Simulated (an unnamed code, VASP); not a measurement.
# Two plane-wave programs on SiHC

```xyz
6
Lattice="2.8522 0.0000 0.0000 -1.4261 2.4701 0.0000 0.0000 0.0000 9.3384" Properties=species:S:1:pos:R:3 pbc="T T T"
Si    0.0000    0.0000    0.0076
Si    0.0000    0.0000    4.6768
H     1.4261    0.8234    6.9521
H     0.0000    1.6467    2.2829
C     1.4261    0.8234    0.9278
C     0.0000    1.6467    5.5970
```

Change from the starting cell: species swapped into the NaSnN type (P6_3mc, No. 186).

Alike in both runs: task single point; functional PBE; k mesh 6 × 6 × 2; occupations gaussian, width 0.1 eV; collinear spin.

```csv
,VASP,unnamed code
version,VASP 6.6.1,unnamed code
potentials or method,"VASP PAW PBE potentials, release 64 (Si, H, C), cutoff 600 eV","scalar-relativistic, plane waves, PAW"
valence electrons in the cell,18,18
```

```tsv
	VASP	unnamed code	unnamed code less VASP
gap on the k mesh at the Fermi level (eV)	none	none	-
pressure (GPa)	-1.5	-1.5	-0.01
traceless stress, the component that is largest in VASP (GPa)	-20.06	-20.04	+0.020
rms of the force components (eV/Å)	0.895	0.902	+0.0074
net moment per atom (μB)	0.14	0.14	+0.001
size of the moment on the site where the two differ most (μB)	0.06	0.11	+0.052
```

Site moments also hang on the region over which each program counts them. Atom by atom the forces differ by 0.008 eV/Å (rms over components). A gap of «none» marks a metal or a gap that the smearing closes. The functional is the same, so the differences come from potentials, cutoffs and numerics.

The k mesh is coarse, so the values compare programs but aren't converged.

Time and hardware:

|  | VASP | unnamed code |
| --- | --- | --- |
| wall time | not given | 5.8 s |
| run on | 1 core | 1 thread |
| processor | AMD EPYC 7R13 | Intel Xeon at 2.7 GHz |
| launch command | `mpirun -np 1 vasp_std > vasp.out` | `dft run input.yaml --threads 1 --pin off --max-ram 2560MiB --backend cpu --events-out ev --progress --plain --runs-dir out` |

Each run was timed once on a shared host, so it is rough. A time includes anything else that the run computed. The unnamed code was a development build.
